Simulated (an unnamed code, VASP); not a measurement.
# Two plane-wave programs on Si2Br3

```xyz
5
Lattice="5.5435 0.0000 0.0000 0.0000 5.5435 0.0000 0.0000 0.0000 5.1796" Properties=species:S:1:pos:R:3 pbc="T T T"
Si    0.0000    0.0000    2.5898
Si    2.7718    2.7718    2.5898
Br    0.0000    0.0000    0.0000
Br    0.0000    2.7718    0.0000
Br    2.7718    0.0000    0.0000
```

Alike in both runs: functional PBE; k mesh 8 × 8 × 8; occupations gaussian, width 0.1 eV; no spin polarisation.

The unnamed code relaxed the structure, and its values are those at the end. VASP's run is a single point on that final structure, the one shown.

|  | VASP | unnamed code |
| --- | --- | --- |
| version | VASP 6.6.1 | unnamed code |
| potentials or method | VASP PAW PBE potentials, release 64 (Si, Br) | scalar-relativistic, plane waves, PAW |
| plane-wave cutoff (eV) | 520 | 420 |
| valence electrons in the cell | 29 | 29 |

```csv
,VASP,unnamed code,unnamed code less VASP
gap on the k mesh at the Fermi level (eV),none,none,-
pressure (GPa),0.0,0.0,-0.01
```

A gap of «none» marks a metal or a gap that the smearing closes. With one functional, cell and mesh, what is left measures potentials, basis and numerics.

How long it took:

- unnamed code: 240 s of wall time on 1 thread of an Intel Xeon at 2.5 GHz (Skylake/Cascade Lake), started by `dft run input.yaml --threads 1 --pin off --max-ram 2560MiB --backend cpu --events-out ev --progress --plain --runs-dir out`.

Each run was timed once on a host shared with other jobs, which can slow it. The unnamed code's time covers its whole relaxation, of 7 steps. The unnamed code was a development build.
